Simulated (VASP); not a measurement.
# Ge5CN8 (Pm) in VASP: single point with r2SCAN

Aim: the single point of Ge5CN8 with r2SCAN.

Everything below comes from runs of VASP 6.6.1. Logs are shortened: lines on timing, memory, paths and dates and some standing lists are left out, and cuts for length are marked.

### 1 The cell of the first run

Symmetry: Pm, No. 6, monoclinic system. The conventional cell has a = 7.652 Å, b = 3.023 Å, c = 7.771 Å, α = 90.00°, β = 118.67°, γ = 90.00°. Within 2.4 Å of Ge (site symmetry m) lie 4 N at 1.79 to 1.85 Å. Within 2.4 Å of Ge (site symmetry m) lie 4 N at 1.80 to 1.82 Å. Within 2.4 Å of Ge (site symmetry m) lie 4 N at 1.83 to 1.87 Å. Ge (site symmetry m) has 4 N at 1.79 to 1.85 Å within 2.4 Å. Within 2.5 Å of Ge (site symmetry m) lie 4 N at 1.85 to 1.86 Å. Within 1.9 Å of C (site symmetry m) lie 4 N at 1.41 to 1.78 Å. N (site symmetry m) has 1 C at 1.41 Å and 2 Ge at 1.85 Å within 1.9 Å. N (site symmetry m) has 3 Ge at 1.80 to 1.86 Å within 2.4 Å.

### 2 Single point, r2SCAN

POSCAR

```
Ge5CN8
1.0
    7.8668850604      0.0000000000      0.0683710353
    0.0000000000      3.0227091958      0.0000000000
   -3.8745874299      0.0000000000      6.5987670108
Ge C N
5 1 8
Direct
    0.5838905574      0.5000000000      0.8332086093
    0.8278334386      0.0000000000      0.2416922924
    0.7950577153      0.0000000000      0.6203736094
    0.2271399231      0.5000000000      0.4033122828
    0.3992390401      0.0000000000      0.1500699200
    0.1988532222      0.5000000000      0.7704766730
    0.3139377238      0.5000000000      0.6768797068
    0.6629280971      0.0000000000      0.3406864632
    0.7203799426      0.5000000000      0.6991405098
    0.6385744454      0.0000000000      0.9772157924
    0.0599665147      0.0000000000      0.6911711837
    0.9646389821      0.5000000000      0.2764530931
    0.3069871123      0.0000000000      0.3319673107
    0.3005732854      0.5000000000     -0.0126474467
```

INCAR.step1

```
ALGO = Normal
EDIFF = 1E-4
ENCUT = 520
GGA = PE
ISMEAR = 0
LASPH = T
LCHARG = F
LREAL = F
LWAVE = T
NBANDS = 70
NELM = 60
PREC = Accurate
SIGMA = 0.01
```

INCAR.step2

```
ALGO = Normal
EDIFF = 1E-6
ENCUT = 520
ISIF = 2
ISMEAR = 0
ISTART = 1
LASPH = T
LCHARG = F
LMIXTAU = T
LREAL = F
LWAVE = F
METAGGA = R2SCAN
NBANDS = 70
NELM = 60
PREC = Accurate
SIGMA = 0.01
```

KPOINTS

```
k-points
0
Gamma
  4 8 4
```

Potentials or basis: VASP PAW PBE potentials, release 64 (Ge_d, C, N).

Launch:

```sh
$ cat potpaw_PBE.64/Ge_d/POTCAR potpaw_PBE.64/C/POTCAR potpaw_PBE.64/N/POTCAR > POTCAR
$ cp INCAR.step1 INCAR
$ mpirun -np 1 vasp_std > vasp.out
$ cp INCAR.step2 INCAR
$ mpirun -np 1 vasp_std > vasp.out
```

OUTCAR:

```text
EDIFF = 1E-6
   ENCUT = 520
   ISIF = 2
   ISMEAR = 0
   ISTART = 1
   LASPH = T
   LREAL = F
   METAGGA = R2SCAN
   NELM = 60
   PREC = Accurate

 ion  position               nearest neighbor table
   1  0.584  0.500  0.833-  10 1.79  10 1.79   9 1.82   7 1.85
   2  0.828  0.000  0.242-  12 1.80  12 1.80   8 1.80  10 1.82
   3  0.795  0.000  0.620-   9 1.83   9 1.83   8 1.86  11 1.87
   4  0.227  0.500  0.403-  12 1.79  13 1.82  13 1.82   7 1.85
   5  0.399  0.000  0.150-   8 1.85  13 1.86  14 1.86  14 1.86
   6  0.199  0.500  0.770-   7 1.41  14 1.44  11 1.78  11 1.78
   7  0.314  0.500  0.677-   6 1.41   1 1.85   4 1.85
   8  0.663  0.000  0.341-   2 1.80   5 1.85   3 1.86
   9  0.720  0.500  0.699-   1 1.82   3 1.83   3 1.83
  10  0.639  0.000  0.977-   1 1.79   1 1.79   2 1.82
  11  0.060  0.000  0.691-   6 1.78   6 1.78   3 1.87
  12  0.965  0.500  0.276-   4 1.79   2 1.80   2 1.80
  13  0.307  0.000  0.332-   4 1.82   4 1.82   5 1.86
  14  0.301  0.500  0.987-   6 1.44   5 1.86   5 1.86

  LATTYP: Found a simple monoclinic cell.
 ALAT       =     7.6521992796
 B/A-ratio  =     0.3950118241
 C/A-ratio  =     1.0155311731
 COS(beta)  =    -0.4797123813

  Lattice vectors:

 A1 = (  -3.8745874299,   0.0000000000,   6.5987670108)
 A2 = (   0.0000000000,   3.0227091958,   0.0000000000)
 A3 = (  -3.9922976305,   0.0000000000,  -6.6671380461)

Analysis of symmetry for initial positions (statically):
=====================================================================
 Subroutine PRICEL returns:
 Original cell was already a primitive cell.

 Routine SETGRP: Setting up the symmetry group for a
 simple monoclinic supercell.

 Subroutine GETGRP returns: Found  2 space group operations
 (whereof  2 operations were pure point group operations)
 out of a pool of  4 trial point group operations.

The static configuration has the point symmetry C_1h.

Analysis of symmetry for dynamics (positions and initial velocities):
=====================================================================
 Subroutine PRICEL returns:
 Original cell was already a primitive cell.

 Routine SETGRP: Setting up the symmetry group for a
 simple monoclinic supercell.

 Subroutine GETGRP returns: Found  2 space group operations
 (whereof  2 operations were pure point group operations)
 out of a pool of  4 trial point group operations.

The dynamic configuration has the point symmetry C_1h.

 Subroutine INISYM returns: Found  2 space group operations
 (whereof  2 operations are pure point group operations),
 and found     1 'primitive' translations

----------------------------------------------------------------------------------------

                                     Primitive cell

  volume of cell :     157.7148

  direct lattice vectors                    reciprocal lattice vectors
     7.866885060  0.000000000  0.068371035     0.126469730  0.000000000  0.074259029
     0.000000000  3.022709196  0.000000000     0.000000000  0.330829046  0.000000000
    -3.874587430  0.000000000  6.598767011    -0.001310376  0.000000000  0.150774051

  length of vectors
     7.867182161  3.022709196  7.652199280     0.146659456  0.330829046  0.150779745

  position of ions in fractional coordinates (direct lattice)
     0.583890557  0.500000000  0.833208609
     0.827833439  0.000000000  0.241692292
     0.795057715  0.000000000  0.620373609
     0.227139923  0.500000000  0.403312283
     0.399239040  0.000000000  0.150069920
     0.198853222  0.500000000  0.770476673
     0.313937724  0.500000000  0.676879707
     0.662928097  0.000000000  0.340686463
     0.720379943  0.500000000  0.699140510
     0.638574445  0.000000000  0.977215792
     0.059966515  0.000000000  0.691171184
     0.964638982  0.500000000  0.276453093
     0.306987112  0.000000000  0.331967311
     0.300573285  0.500000000  0.987352553

  ion indices of the primitive-cell ions
   primitive index   ion index
                 1           1
                 2           2
                 3           3
                 4           4
                 5           5
                 6           6
                 7           7
                 8           8
                 9           9
                10          10
                11          11
                12          12
                13          13
                14          14

----------------------------------------------------------------------------------------

 KPOINTS: k-points

Automatic generation of k-mesh.
 Grid dimensions read from file:
 generate k-points for:    4    8    4

 Generating k-lattice:

  Cartesian coordinates                     Fractional coordinates (reciprocal lattice)
     0.031617433  0.000000000  0.018564757     0.250000000  0.000000000  0.000000000
     0.000000000  0.041353631  0.000000000     0.000000000  0.125000000  0.000000000
    -0.000327594  0.000000000  0.037693513     0.000000000  0.000000000  0.250000000

  Length of vectors
     0.036664864  0.041353631  0.037694936

  Shift w.r.t. Gamma in fractional coordinates (k-lattice)
     0.000000000  0.000000000  0.000000000

 Subroutine IBZKPT returns following result:
 ===========================================

 Found     50 irreducible k-points:

 Following reciprocal coordinates:
            Coordinates               Weight
  0.000000  0.000000  0.000000      1.000000
  0.250000  0.000000  0.000000      2.000000
  0.500000  0.000000  0.000000      1.000000
  0.000000  0.125000  0.000000      2.000000
  0.250000  0.125000  0.000000      4.000000
  0.500000  0.125000  0.000000      2.000000
[... 16 lines left out ...]
 -0.250000  0.125000  0.250000      4.000000
  0.000000  0.250000  0.250000      4.000000
 [... further k-points ...]
   k-points           NKPTS =     50   k-points in BZ     NKDIM =     50   number of bands    NBANDS=     70
   number of dos      NEDOS =    301   number of ions     NIONS =     14
   total plane-waves  NPLWV =  86400
   dimension x,y,z NGX =    60 NGY =   24 NGZ =   60
   dimension x,y,z NGXF=   120 NGYF=   48 NGZF=  120
   ions per type =               5   1   8
   NGX,Y,Z   is equivalent  to a cutoff of  12.68, 13.20, 13.04 a.u.
   NGXF,Y,Z  is equivalent  to a cutoff of  25.36, 26.40, 26.07 a.u.
 SYSTEM =  unknown system
   PREC   = accura    normal or accurate (medium, high low for compatibility)
   ISTART =      1    job   : 0-new  1-cont  2-samecut
   ICHARG =      0    charge: 1-file 2-atom 10-const
   ISPIN  =      1    spin polarized calculation?
   LNONCOLLINEAR =      F non collinear calculations
   LSORBIT =      F    spin-orbit coupling
   LASPH  =      T    aspherical Exc in radial PAW
   ENCUT  =  520.0 eV  38.22 Ry    6.18 a.u.  14.63  5.62 14.23*2*pi/ulx,y,z
   NELM   =     60;   NELMIN=  2; NELMDL=  0     # of ELM steps
   EDIFF  = 0.1E-05   stopping-criterion for ELM
   LREAL  =      F    real-space projection
   EDIFFG = 0.1E-04   stopping-criterion for IOM
   NSW    =      0    number of steps for IOM
   IBRION =     -1    ionic relax: 0-MD 1-quasi-New 2-CG
   NFREE  =      0    steps in history (QN), initial steepest desc. (CG)
   ISIF   =      2    stress and relaxation
   ISYM   =      2    0-nonsym 1-usesym 2-fastsym
   POTIM  = 0.5000    time-step for ionic-motion
   TEBEG  =    0.0;   TEEND  =   0.0 temperature during run
   PSTRESS=    0.0 pullay stress
   NELECT =     114.0000    total number of electrons
   NUPDOWN=      -1.0000    fix difference up-down
   EMIN   =  10.00;   EMAX   =-10.00  energy-range for DOS
   EFERMI =   0.00;   METHOD = LEGACY
   ISMEAR =     0;   SIGMA  =   0.01  broadening in eV -4-tet -1-fermi 0-gaus
   EFERMI_NEDOS =   21; number of points for ismear=-14 and -15
   IALGO  =     38    algorithm
   IMIX   =      4    mixing-type and parameters
     AMIX     =   0.40;   BMIX     =  1.00
     AMIX_MAG =   1.60;   BMIX_MAG =  1.00
  volume/ion in A,a.u.               =      11.27        76.02
  Fermi-wavevector in a.u.,A,eV,Ry     =   1.469216  2.776415 29.369469  2.158595
  Thomas-Fermi vector in A             =   2.584620
   LORBIT       =      0    0 simple, 1 ext, 2 COOP (PROOUT), +10 PAW based schemes
   METAGGA = R2SCAN    functional components
   LHFCALC =     F    Hartree Fock is set to
   AEXX    =    0.0000 exact exchange contribution
   IVDW    =     0    specifies the selected vdW correction
   LEPSILON=     F    determine dielectric tensor
   LRPA    =     F    only Hartree local field effects (RPA)
 non-spin polarized calculation
 Gauss-broadening in eV      SIGMA  =   0.01
  energy-cutoff  :      520.00
  volume of cell :      157.71
 maximum number of plane-waves:      4280
 NGX is ok and might be reduce to    60
   NGX = 29   NGY = 11   NGZ = 29

 number of electron     113.9999958 magnetization

 Free energy of the ion-electron system (eV)
  ---------------------------------------------------
  ext. energy  EPLUGINS =         0.00000000
  ---------------------------------------------------
  free energy    TOTEN  =      -150.83445132 eV

  energy without entropy =     -150.83445132  energy(sigma->0) =     -150.83445132

 E-fermi :   5.3785     XC(G=0): -12.0113

 val. band max:        5.2695528525   @ k =   0.0000   0.1250   0.0000
 cond. band min:       6.7655727049   @ k =   0.0000   0.0000   0.0000
 fundamental gap:      1.4960198523
 Fermi energy:         5.3784924431

 k-point     1 :       0.0000    0.0000    0.0000
  band No.  band energies     occupation
      1     -20.3871      2.00000
      2     -20.2508      2.00000
      3     -20.2209      2.00000
      4     -20.1501      2.00000
      5     -20.1500      2.00000
      6     -20.1059      2.00000
[... 61 lines left out ...]
     68      13.1745      0.00000
     69      13.6346      0.00000

 k-point     2 :       0.2500    0.0000    0.0000
  band No.  band energies     occupation
      1     -20.3870      2.00000
      2     -20.2507      2.00000
      3     -20.2209      2.00000
      4     -20.1501      2.00000
      5     -20.1490      2.00000
      6     -20.1060      2.00000
[... 61 lines left out ...]
     68      12.7606      0.00000
     69      13.3817      0.00000

 k-point     3 :       0.5000    0.0000    0.0000
  band No.  band energies     occupation
      1     -20.3870      2.00000
      2     -20.2506      2.00000
      3     -20.2209      2.00000
      4     -20.1502      2.00000
      5     -20.1478      2.00000
      6     -20.1063      2.00000
[... 1501 lines left out ...]
     68      12.9832      0.00000
     69      13.1393      0.00000

 k-point    24 :       0.0000    0.2500    0.2500
  band No.  band energies     occupation
      1     -20.3413      2.00000
      2     -20.2644      2.00000
      3     -20.2323      2.00000
      4     -20.1692      2.00000
      5     -20.1037      2.00000
      6     -20.0986      2.00000
[... 61 lines left out ...]
     68      13.1008      0.00000
     69      13.4839      0.00000

 [... further k-points ...]

 [bands above 69 left out]

------------------------ aborting loop because EDIFF is reached ----------------------------------------

  FORCE on cell =-STRESS in cart. coord.  units (eV):
  Direction    XX          YY          ZZ          XY          YZ          ZX
  --------------------------------------------------------------------------------------
  -------------------------------------------------------------------------------------
  Total        0.6866754      0.5697792      0.6310684      0.0000000      0.0000000     -0.0536669
  in kB        6.9757278      5.7882139      6.4108325      0.0000000      0.0000000     -0.5451860
  external PRESSURE =       6.3915914 kB  Pullay stress =       0.0000000 kB

 VOLUME and BASIS-vectors are now :
 -----------------------------------------------------------------------------
  energy-cutoff  :      520.00
  volume of cell :      157.71
      direct lattice vectors                 reciprocal lattice vectors
     7.866885060  0.000000000  0.068371035     0.126469730  0.000000000  0.074259029
     0.000000000  3.022709196  0.000000000     0.000000000  0.330829046  0.000000000
    -3.874587430  0.000000000  6.598767011    -0.001310376  0.000000000  0.150774051

 POSITION                                       TOTAL-FORCE (eV/Angst)
 -----------------------------------------------------------------------------------
      1.36506      1.51135      5.53807        -0.000085      0.000000     -0.000270
      5.57601      0.00000      1.65147        -0.002169      0.000000      0.010000
      3.85094      0.00000      4.14806         0.012912      0.000000      0.006695
      0.22421      1.51135      2.67689         0.006862      0.000000     -0.002690
      2.55931      0.00000      1.01757         0.005272      0.000000      0.002067
     -1.42092      1.51135      5.09779        -0.073719      0.000000     -0.034887
     -0.15292      1.51135      4.48804         0.036927      0.000000     -0.025445
      3.89516      0.00000      2.29344        -0.014245      0.000000      0.006784
      2.95827      1.51135      4.66272        -0.005290      0.000000      0.005672
      1.23728      0.00000      6.49208        -0.016863      0.000000      0.007090
     -2.20625      0.00000      4.56498         0.030750      0.000000      0.008759
      6.51756      1.51135      1.89020         0.014567      0.000000     -0.006013
      1.12880      0.00000      2.21156         0.015970      0.000000      0.000509
     -1.46101      1.51135      6.53586        -0.010890      0.000000      0.021729
 -----------------------------------------------------------------------------------
    total drift:                               -0.010445     -0.000000     -0.001294

  FREE ENERGIE OF THE ION-ELECTRON SYSTEM (eV)
  ---------------------------------------------------
  free  energy   TOTEN  =      -150.8344513233 eV

  energy  without entropy=     -150.8344513233  energy(sigma->0) =     -150.83445132
```

It took 73 min on 1 thread of Oxide Virtual Turin-like, shared host; peak memory 0.55 GiB.

Results:

```yaml
Free_energy: -150.8345 eV
Pressure: 0.6 GPa
Largest_force: 0.082 eV/Å
Band_gap_on_the_k_mesh: 1.50 eV (least direct gap 1.65 eV)
```

Forces in eV/Å, atoms in the order of the input:
```
Ge   0.000  0.000  0.000
Ge  -0.002  0.000  0.010
Ge   0.013  0.000  0.007
Ge   0.007  0.000 -0.003
Ge   0.005  0.000  0.002
C   -0.074  0.000 -0.035
N    0.037  0.000 -0.025
N   -0.014  0.000  0.007
N   -0.005  0.000  0.006
N   -0.017  0.000  0.007
N    0.031  0.000  0.009
N    0.015  0.000 -0.006
N    0.016  0.000  0.001
N   -0.011  0.000  0.022
```

Caveat: the PAW data sets were made with another functional, which shifts forces and pressure a little.
